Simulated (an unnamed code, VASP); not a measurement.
**Two plane-wave programs on AlCo**

```
Al Co
1.0
     2.86487    0.00000    0.00000
     0.00000    2.86487    0.00000
     0.00000    0.00000    5.67206
Al Co
2 2
Cartesian
  0.0000 0.0000 4.2538
  0.0000 0.0000 1.4183
  1.4324 1.4324 0.0000
  1.4324 1.4324 2.8360
```

Alike in both runs: functional PBE; k mesh 6 × 6 × 4; occupations gaussian, width 0.1 eV; collinear spin.

The unnamed code relaxed the structure, and its values are those at the end. VASP's run is a single point on that final structure, the one shown.

|  | VASP | unnamed code |
| --- | --- | --- |
| version | VASP 6.6.1 | unnamed code |
| potentials or method | VASP PAW PBE potentials, release 64 (Al, Co_sv) | scalar-relativistic, plane waves, PAW |
| plane-wave cutoff (eV) | 690 | 420 |
| valence electrons in the cell | 40 | 40 |

```tsv
	VASP	unnamed code	unnamed code less VASP
gap on the k mesh at the Fermi level (eV)	none	none	-
pressure (GPa)	-0.9	0.0	+0.91
net moment per atom (μB)	0.03	0.00	-0.029
size of the moment on the site where the two differ most (μB)	0.06	0.31	+0.252
```

Site moments also hang on the region over which each program counts them. A gap of «none» marks a metal or a gap that the smearing closes. The unnamed code's warnings: seeded moment not kept.

The k mesh is coarse, so the values compare programs but aren't converged.

Cost of the runs:

- unnamed code: 82 s of wall time on 1 thread of an Intel Xeon at 2.5 GHz (Skylake/Cascade Lake), started by `dft run input.yaml --threads 1 --pin off --max-ram 2560MiB --backend cpu --events-out ev --progress --plain --runs-dir out`.

Each run was timed once on a shared host, so it is rough. The unnamed code's time covers its whole relaxation, of 5 steps. The unnamed code was a development build.
